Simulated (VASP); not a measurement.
PmP, 2 atoms in the cell. It takes space group Fm-3m (No. 225, cubic). The conventional cell has a = 5.840 Å, b = 5.840 Å, c = 5.840 Å, α = 90.00°, β = 90.00°, γ = 90.00°. Within 3.8 Å of Pm (site symmetry m-3m) lie 6 P at 2.92 Å. P (site symmetry m-3m) has 6 Pm at 2.92 Å within 3.8 Å. 

| Quantity | Value |
| --- | --- |
| Program | VASP 6.6.1 |
| Task | single point |
| Functional | PBE |
| Potentials or basis | VASP PAW PBE potentials, release 64 (Pm, P) |
| Cutoff | 600 eV |
| k mesh | 6 × 6 × 6 |
| Occupations | methfessel-paxton, width 0.1 eV |
| Spin | collinear spin, ferromagnetic start |
| Starting moments | [4.0, 0.0] μB |
| Hubbard terms | Pm f U = 4.0 eV |
| Dipole correction | no |
| Further INCAR settings | ALGO = Normal; EDIFF = 1e-06; NBANDS = 21 |

Potentials or basis: VASP PAW PBE potentials, release 64 (Pm, P).

Run with:

```sh
$ cat potpaw_PBE.64/Pm/POTCAR potpaw_PBE.64/P/POTCAR > POTCAR
$ mpirun -np 1 vasp_std > vasp.out
```

Hardware: 1 thread of Intel(R) Xeon(R) Processor (Emerald Rapids) (shared host).

Task: Estimate the wall time of this run.

Result: Run time: 82 s on 1 thread of Intel(R) Xeon(R) Processor (Emerald Rapids), with other jobs on the host, peak memory 0.26 GiB. Counts: scf iterations 21, k points 16.
